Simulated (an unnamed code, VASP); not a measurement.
**SiGe2S in VASP and in the unnamed code**

```
CELL_PARAMETERS angstrom
1.94488 1.12288 6.68210
-1.94488 1.12288 6.68210
0.00000 -2.24575 6.68210
ATOMIC_POSITIONS crystal
Si 0.65857 0.65857 0.65857
Ge 0.88874 0.88874 0.88874
Ge 0.03945 0.03945 0.03945
S 0.15943 0.15943 0.15943
```

Change from the starting cell: the structure that the rattled cell fell into.

Alike in both runs: functional PBE; k mesh 12 × 12 × 12; occupations gaussian, width 0.02 eV; no spin polarisation.

The unnamed code relaxed the structure, and its values are those at the end. VASP's run is a single point on that final structure, the one shown.

|  | VASP | unnamed code |
| --- | --- | --- |
| version | VASP 6.6.1 | unnamed code |
| potentials or method | VASP PAW PBE potentials, release 64 (Si, Ge_d, S), cutoff 520 eV | scalar-relativistic, plane waves, PAW |
| valence electrons in the cell | 38 | 38 |

|  | VASP | unnamed code | unnamed code less VASP |
| --- | --- | --- | --- |
| gap on the k mesh at the Fermi level (eV) | 0.27 | 0.27 | -0.004 |
| least direct gap on the mesh (eV) | 0.84 | 0.84 | -0.001 |
| pressure (GPa) | -0.1 | 0.0 | +0.04 |
| rms of the force components (eV/Å) | 0.006 | 0.002 | -0.0042 |

The functional is the same, so the differences come from potentials, cutoffs and numerics.

How long it took:

|  | VASP | unnamed code |
| --- | --- | --- |
| wall time | not given | 151 s |
| run on | 1 core | 1 thread |
| processor | Intel Xeon Platinum 8559C (Emerald Rapids) | Arm Neoverse V2 |
| launch command | `mpirun -np 1 vasp_std > vasp.out` | `dft run input.yaml --threads 1 --pin off --max-ram 2560MiB --backend cpu --events-out ev --progress --plain --runs-dir out` |

Each run was timed once on a host shared with other jobs, which can slow it. The unnamed code's time covers its whole relaxation, of 5 steps. The unnamed code was a development build.
